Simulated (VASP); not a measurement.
# Na5RuSO2 (P4/mmm) in VASP: relaxation of cell and atoms with PBE

Aim: the relaxation of cell and atoms of Na5RuSO2 with PBE.

Everything below comes from runs of VASP 6.6.1. Logs are shortened: lines on timing, memory, paths and dates and some standing lists are left out, and cuts for length are marked.

### Step 1. The cell of the first run

It takes space group P4/mmm (No. 123, tetragonal). Conventional cell: a = 4.598 Å, b = 4.598 Å, c = 8.057 Å, α = 90.00°, β = 90.00°, γ = 90.00°. Na (site symmetry 4/mmm) has 2 O at 2.27 Å and 8 Na at 3.03 Å within 3.1 Å. Na (site symmetry 2mm) has 2 O at 2.32 Å and 2 Na at 3.03 Å and 2 S at 3.03 Å and 2 Ru at 3.09 Å within 3.1 Å. S (site symmetry 4/mmm) has 12 Na at 3.03 to 3.25 Å and 8 O at 3.96 Å within 4.0 Å. Ru (site symmetry 4/mmm) has 2 O at 1.76 Å within 2.3 Å. O (site symmetry 4mm) has 1 Ru at 1.76 Å and 5 Na at 2.27 to 2.32 Å within 2.4 Å.

### Step 2. Relaxation of cell and atoms, PBE

Input file INCAR:

```
SYSTEM = Na5RuSO2
  PREC = Accurate
  ENCUT = 600
  EDIFF = 1E-6
  ISMEAR = 0
  SIGMA = 0.0571
  LREAL = .FALSE.
  LASPH = .TRUE.
  NELM = 80
  ALGO = Normal
  ISIF = 3
  LWAVE = .FALSE.
  LCHARG = .FALSE.
  GGA = PE
  IBRION = 2
  NSW = 100
  EDIFFG = -0.03
```

Input file KPOINTS:

```
regular mesh
0
G
  7 7 4
  0 0 0
```

Input file POSCAR:

```
Na5RuSO2
1.0
    4.5982810000      0.0000000000      0.0000000000
    0.0000000000      4.5982810000      0.0000000000
    0.0000000000      0.0000000000      8.0565170000
Na S Ru O
5 1 1 2
Direct
    0.0000000000      0.0000000000      0.5000000000
    0.0000000000      0.5000000000      0.2558000000
    0.5000000000      0.0000000000      0.2558000000
    0.0000000000      0.5000000000      0.7442000000
    0.5000000000      0.0000000000      0.7442000000
    0.5000000000      0.5000000000      0.5000000000
    0.0000000000      0.0000000000      0.0000000000
    0.0000000000      0.0000000000      0.2187000000
    0.0000000000      0.0000000000      0.7813000000
```

Potentials or basis: VASP PAW PBE potentials, release 64 (Na_pv, S, Ru_pv, O).

Command:

```console
> cat potpaw_PBE.64/Na_pv/POTCAR potpaw_PBE.64/S/POTCAR potpaw_PBE.64/Ru_pv/POTCAR potpaw_PBE.64/O/POTCAR > POTCAR
> mpirun -np 1 vasp_std > vasp.out
```

OUTCAR:

```text
SYSTEM = Na5RuSO2
   PREC = Accurate
   ENCUT = 600
   EDIFF = 1E-6
   ISMEAR = 0
   LREAL = .FALSE.
   LASPH = .TRUE.
   NELM = 80
   ISIF = 3
   GGA = PE
   IBRION = 2
   NSW = 100
   EDIFFG = -0.03

 ion  position               nearest neighbor table
   1  0.000  0.000  0.500-   8 2.27   9 2.27
   2  0.000  0.500  0.256-   8 2.32   8 2.32
   3  0.500  0.000  0.256-   8 2.32   8 2.32
   4  0.000  0.500  0.744-   9 2.32   9 2.32
   5  0.500  0.000  0.744-   9 2.32   9 2.32
   6  0.500  0.500  0.500-
   7  0.000  0.000  0.000-   8 1.76   9 1.76
   8  0.000  0.000  0.219-   7 1.76   1 2.27   3 2.32   2 2.32   2 2.32   3 2.32
   9  0.000  0.000  0.781-   7 1.76   1 2.27   5 2.32   4 2.32   4 2.32   5 2.32

  LATTYP: Found a simple tetragonal cell.
 ALAT       =     4.5982810000
 C/A-ratio  =     1.7520714806

  Lattice vectors:

 A1 = (   4.5982810000,   0.0000000000,   0.0000000000)
 A2 = (   0.0000000000,   4.5982810000,   0.0000000000)
 A3 = (   0.0000000000,   0.0000000000,   8.0565170000)

Analysis of symmetry for initial positions (statically):
=====================================================================
 Subroutine PRICEL returns:
 Original cell was already a primitive cell.

 Routine SETGRP: Setting up the symmetry group for a
 simple tetragonal supercell.

 Subroutine GETGRP returns: Found 16 space group operations
 (whereof 16 operations were pure point group operations)
 out of a pool of 16 trial point group operations.

The static configuration has the point symmetry D_4h.

Analysis of symmetry for dynamics (positions and initial velocities):
=====================================================================
 Subroutine PRICEL returns:
 Original cell was already a primitive cell.

 Routine SETGRP: Setting up the symmetry group for a
 simple tetragonal supercell.

 Subroutine GETGRP returns: Found 16 space group operations
 (whereof 16 operations were pure point group operations)
 out of a pool of 16 trial point group operations.

The dynamic configuration has the point symmetry D_4h.

 Subroutine INISYM returns: Found 16 space group operations
 (whereof 16 operations are pure point group operations),
 and found     1 'primitive' translations

----------------------------------------------------------------------------------------

                                     Primitive cell

  volume of cell :     170.3485

  direct lattice vectors                    reciprocal lattice vectors
     4.598281000  0.000000000  0.000000000     0.217472573  0.000000000  0.000000000
     0.000000000  4.598281000  0.000000000     0.000000000  0.217472573  0.000000000
     0.000000000  0.000000000  8.056517000     0.000000000  0.000000000  0.124123117

  length of vectors
     4.598281000  4.598281000  8.056517000     0.217472573  0.217472573  0.124123117

  position of ions in fractional coordinates (direct lattice)
     0.000000000  0.000000000  0.500000000
     0.000000000  0.500000000  0.255800000
     0.500000000  0.000000000  0.255800000
     0.000000000  0.500000000  0.744200000
     0.500000000  0.000000000  0.744200000
     0.500000000  0.500000000  0.500000000
     0.000000000  0.000000000  0.000000000
     0.000000000  0.000000000  0.218700000
     0.000000000  0.000000000  0.781300000

  ion indices of the primitive-cell ions
   primitive index   ion index
                 1           1
                 2           2
                 3           3
                 4           4
                 5           5
                 6           6
                 7           7
                 8           8
                 9           9

----------------------------------------------------------------------------------------

 KPOINTS: regular mesh

Automatic generation of k-mesh.
 Grid dimensions read from file:
 generate k-points for:    7    7    4

 Generating k-lattice:

  Cartesian coordinates                     Fractional coordinates (reciprocal lattice)
     0.031067510  0.000000000  0.000000000     0.142857143  0.000000000  0.000000000
     0.000000000  0.031067510  0.000000000     0.000000000  0.142857143  0.000000000
     0.000000000  0.000000000  0.031030779     0.000000000  0.000000000  0.250000000

  Length of vectors
     0.031067510  0.031067510  0.031030779

  Shift w.r.t. Gamma in fractional coordinates (k-lattice)
     0.000000000  0.000000000  0.000000000

 Subroutine IBZKPT returns following result:
 ===========================================

 Found     30 irreducible k-points:

 Following reciprocal coordinates:
            Coordinates               Weight
  0.000000  0.000000  0.000000      1.000000
  0.142857  0.000000  0.000000      4.000000
  0.285714  0.000000  0.000000      4.000000
  0.428571  0.000000  0.000000      4.000000
  0.142857  0.142857  0.000000      4.000000
  0.285714  0.142857  0.000000      8.000000
[... 16 lines left out ...]
  0.285714  0.000000  0.500000      4.000000
  0.428571  0.000000  0.500000      4.000000
 [... further k-points ...]
   k-points           NKPTS =     30   k-points in BZ     NKDIM =     30   number of bands    NBANDS=     40
   number of dos      NEDOS =    301   number of ions     NIONS =      9
   total plane-waves  NPLWV = 102400
   dimension x,y,z NGX =    40 NGY =   40 NGZ =   64
   dimension x,y,z NGXF=    80 NGYF=   80 NGZF=  128
   ions per type =               5   1   1   2
   NGX,Y,Z   is equivalent  to a cutoff of  14.46, 14.46, 13.21 a.u.
   NGXF,Y,Z  is equivalent  to a cutoff of  28.92, 28.92, 26.41 a.u.
 SYSTEM =  Na5RuSO2
   PREC   = accura    normal or accurate (medium, high low for compatibility)
   ISTART =      0    job   : 0-new  1-cont  2-samecut
   ICHARG =      2    charge: 1-file 2-atom 10-const
   ISPIN  =      1    spin polarized calculation?
   LNONCOLLINEAR =      F non collinear calculations
   LSORBIT =      F    spin-orbit coupling
   LASPH  =      T    aspherical Exc in radial PAW
   ENCUT  =  600.0 eV  44.10 Ry    6.64 a.u.   9.18  9.18 16.09*2*pi/ulx,y,z
   NELM   =     80;   NELMIN=  2; NELMDL= -5     # of ELM steps
   EDIFF  = 0.1E-05   stopping-criterion for ELM
   LREAL  =      F    real-space projection
   EDIFFG = -.3E-01   stopping-criterion for IOM
   NSW    =    100    number of steps for IOM
   IBRION =      2    ionic relax: 0-MD 1-quasi-New 2-CG
   NFREE  =      1    steps in history (QN), initial steepest desc. (CG)
   ISIF   =      3    stress and relaxation
   ISYM   =      2    0-nonsym 1-usesym 2-fastsym
   POTIM  = 0.5000    time-step for ionic-motion
   TEBEG  =    0.0;   TEEND  =   0.0 temperature during run
   PSTRESS=    0.0 pullay stress
   NELECT =      67.0000    total number of electrons
   NUPDOWN=      -1.0000    fix difference up-down
   EMIN   =  10.00;   EMAX   =-10.00  energy-range for DOS
   EFERMI =   0.00;   METHOD = LEGACY
   ISMEAR =     0;   SIGMA  =   0.06  broadening in eV -4-tet -1-fermi 0-gaus
   EFERMI_NEDOS =   21; number of points for ismear=-14 and -15
   IALGO  =     38    algorithm
   IMIX   =      4    mixing-type and parameters
     AMIX     =   0.40;   BMIX     =  1.00
     AMIX_MAG =   1.60;   BMIX_MAG =  1.00
  volume/ion in A,a.u.               =      18.93       127.73
  Fermi-wavevector in a.u.,A,eV,Ry     =   1.199463  2.266657 19.574870  1.438712
  Thomas-Fermi vector in A             =   2.335325
   LORBIT       =      0    0 simple, 1 ext, 2 COOP (PROOUT), +10 PAW based schemes
   GGA     = PE    functional components
   LHFCALC =     F    Hartree Fock is set to
   AEXX    =    0.0000 exact exchange contribution
   IVDW    =     0    specifies the selected vdW correction
   LEPSILON=     F    determine dielectric tensor
   LRPA    =     F    only Hartree local field effects (RPA)
 conjugate gradient relaxation of ions
 non-spin polarized calculation
 Gauss-broadening in eV      SIGMA  =   0.06
  energy-cutoff  :      600.00
  volume of cell :      170.35
 maximum number of plane-waves:      5710
 NGX is ok and might be reduce to    40

--------------------------------------- Ionic step        1  -------------------------------------------

 number of electron      67.0000014 magnetization

 Free energy of the ion-electron system (eV)
  ---------------------------------------------------
  ext. energy  EPLUGINS =         0.00000000
  ---------------------------------------------------
  free energy    TOTEN  =       -37.11848108 eV

  energy without entropy =      -37.08317263  energy(sigma->0) =      -37.10082685

------------------------ aborting loop because EDIFF is reached ----------------------------------------

  FORCE on cell =-STRESS in cart. coord.  units (eV):
  Direction    XX          YY          ZZ          XY          YZ          ZX
  --------------------------------------------------------------------------------------
  -------------------------------------------------------------------------------------
  Total        2.1387851      2.1387851     10.9674874      0.0000000     -0.0000000      0.0000000
  in kB       20.1158966     20.1158966    103.1524115      0.0000000     -0.0000000      0.0000000
  external PRESSURE =      47.7947349 kB  Pullay stress =       0.0000000 kB
[... 110 lines left out ...]
  FREE ENERGIE OF THE ION-ELECTRON SYSTEM (eV)
  ---------------------------------------------------
  free  energy   TOTEN  =       -37.3947605650 eV

  energy  without entropy=      -37.3543681159  energy(sigma->0) =      -37.37456434

[... ionic steps 4 to 13 ...]

--------------------------------------- Ionic step       14  -------------------------------------------

 number of electron      66.9999990 magnetization

------------------------ aborting loop because EDIFF is reached ----------------------------------------

  FORCE on cell =-STRESS in cart. coord.  units (eV):
  Direction    XX          YY          ZZ          XY          YZ          ZX
  --------------------------------------------------------------------------------------
  -------------------------------------------------------------------------------------
  Total       -0.0299191     -0.0299191      0.1276062      0.0000000      0.0000000      0.0000000
  in kB       -0.2640939     -0.2640939      1.1263695      0.0000000      0.0000000      0.0000000
  external PRESSURE =       0.1993939 kB  Pullay stress =       0.0000000 kB
[... 71 lines left out ...]
  energy  without entropy=      -37.4286628636  energy(sigma->0) =      -37.44992456

--------------------------------------- Ionic step       16  -------------------------------------------

 number of electron      66.9999983 magnetization

 Free energy of the ion-electron system (eV)
  ---------------------------------------------------
  ext. energy  EPLUGINS =         0.00000000
  ---------------------------------------------------
  free energy    TOTEN  =       -37.47157437 eV

  energy without entropy =      -37.42905410  energy(sigma->0) =      -37.45031423

 E-fermi :   2.4705     XC(G=0):  -8.2690

 val. band max:        2.4693663338   @ k =   0.4286   0.2857   0.0000
 cond. band min:       2.4734264037   @ k =   0.2857   0.2857   0.5000
 fundamental gap:      0.0040600699
 Fermi energy:         2.4705243358

 k-point     1 :       0.0000    0.0000    0.0000
  band No.  band energies     occupation
      1     -41.4246      2.00000
      2     -39.8212      2.00000
      3     -39.8212      2.00000
      4     -22.0993      2.00000
      5     -22.0993      2.00000
      6     -22.0464      2.00000
[... 1021 lines left out ...]
     39       6.4071      0.00000
     40       6.8243      0.00000

 [... further k-points ...]
[... 5 lines left out ...]
  --------------------------------------------------------------------------------------
  -------------------------------------------------------------------------------------
  Total        0.0141107      0.0141107      0.0058286      0.0000000     -0.0000000      0.0000000
  in kB        0.1244301      0.1244301      0.0513970      0.0000000     -0.0000000      0.0000000
  external PRESSURE =       0.1000857 kB  Pullay stress =       0.0000000 kB
[... 24 lines left out ...]
  FREE ENERGIE OF THE ION-ELECTRON SYSTEM (eV)
  ---------------------------------------------------
  free  energy   TOTEN  =       -37.4715743691 eV

  energy  without entropy=      -37.4290540981  energy(sigma->0) =      -37.45031423

 reached required accuracy - stopping structural energy minimisation
```

It took 48 min on 1 thread of AMD EPYC (Zen 3), shared host; peak memory 0.45 GiB.

What came out:

* Free energy: -37.4716 eV
* Relaxed volume: 20.19 Å³/atom
* Relaxed cell: a = 4.726 Å, b = 4.726 Å, c = 8.136 Å, α = 90.00°, β = 90.00°, γ = 90.00°
* Space group after relaxing (to 0.1 Å): P4/mmm (No. 123)
* Energy gained by relaxing: 39.2 meV/atom
* Ionic steps: 16
* Pressure after relaxing: 0.0 GPa
* Largest force after relaxing: 0.004 eV/Å
* Band gap on the k mesh: zero (an odd number of electrons rules out a gap without spin polarisation)

Forces in eV/Å, atoms in the order of the input:
```
Na   0.000  0.000  0.000
Na   0.000  0.000  0.000
Na   0.000  0.000  0.000
Na   0.000  0.000  0.000
Na   0.000  0.000  0.000
S    0.000  0.000  0.000
Ru   0.000  0.000  0.000
O    0.000  0.000  0.004
O    0.000  0.000 -0.004
```

The path:
| step | energy change (eV) | largest force (eV/Å) | pressure (GPa) | volume (Å³) |
| --- | --- | --- | --- | --- |
| 1 | 0.0000 | 3.2201 | 4.78 | 170.35 |
| 2 | 0.3676 | 3.0335 | -3.58 | 184.52 |
| 3 | -0.2763 | 0.2310 | 0.49 | 175.25 |
| 4 | -0.2775 | 0.2203 | 0.70 | 174.98 |
| 5 | -0.2775 | 0.2227 | 0.75 | 174.89 |
| 6 | -0.3043 | 0.2020 | 0.40 | 177.13 |
| 7 | -0.3358 | 0.1497 | -0.36 | 183.03 |
| 8 | -0.3361 | 0.1442 | -0.42 | 183.63 |
| 9 | -0.3446 | 0.1048 | -0.13 | 182.49 |
| 10 | -0.3467 | 0.1163 | 0.38 | 180.89 |
| 11 | -0.3473 | 0.1069 | 0.24 | 181.38 |
| 12 | -0.3479 | 0.3432 | -0.15 | 181.46 |
| 13 | -0.3494 | 0.1422 | 0.02 | 181.42 |
| 14 | -0.3515 | 0.0920 | 0.02 | 181.51 |
| 15 | -0.3527 | 0.0489 | 0.04 | 181.77 |
| 16 | -0.3531 | 0.0043 | 0.01 | 181.69 |

Final structure:
```
Na S Ru O
1.0
     4.72566    0.00000    0.00000
     0.00000    4.72566    0.00000
     0.00000    0.00000    8.13596
Na S Ru O
5 1 1 2
Direct
  0.00000 0.00000 0.50000
  0.00000 0.50000 0.24443
  0.50000 0.00000 0.24443
  0.00000 0.50000 0.75557
  0.50000 0.00000 0.75557
  0.50000 0.50000 0.50000
  0.00000 0.00000 0.00000
  0.00000 0.00000 0.22620
  0.00000 0.00000 0.77380
```

Levels at points of the mesh, in eV from the Fermi level:
```tsv
k point	band 30	band 31	band 32	band 33	band 34	band 35	band 36	band 37
(0.00, 0.00, 0.00)	-2.03	-2.03	-1.35	-0.87	0.05	0.05	1.05	3.09
(0.00, 0.00, 0.50)	-2.09	-2.00	-1.35	-0.87	0.09	0.09	0.97	3.12
```
